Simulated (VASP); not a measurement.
## Ir: single point with PBE

Crystal: Ir.

```
Ir
1.0
     0.00000    1.93535    1.93535
     1.93535    0.00000    1.93535
     1.93535    1.93535    0.00000
Ir
1
Direct
  0.00000 0.00000 0.00000
```

* Program: VASP 6.6.1
* Task: single point
* Functional: PBE
* Potentials or basis: VASP PAW PBE potentials, release 64 (Ir)
* Cutoff: 500 eV
* k mesh: 18 × 18 × 18
* Occupations: fermi-dirac, width 0.05 eV
* Spin: no spin polarisation
* Dipole correction: no
* Further INCAR settings: ALGO = Normal; EDIFF = 1e-06; NBANDS = 10

* Pressure: 0.5 GPa
* Band gap on the k mesh: zero (an odd number of electrons rules out a gap without spin polarisation)

Levels at points of the mesh, in eV from the Fermi level:
```csv
k point,band 2,band 3,band 4,band 5,band 6,band 7
"(0.00, 0.00, 0.00)",-3.77,-3.77,-3.77,-1.18,-1.18,14.34
"(0.50, 0.00, 0.00)",-3.87,-3.87,-0.72,0.83,0.83,6.99
"(0.50, 0.50, 0.00)",-7.10,0.79,1.38,1.38,1.68,10.15
```

It used 18 s of CPU time on 1 thread of Intel(R) Xeon(R) Processor (Emerald Rapids), on a shared host.

Caveat: spin-orbit coupling is left out, which moves the levels of the heavy elements.
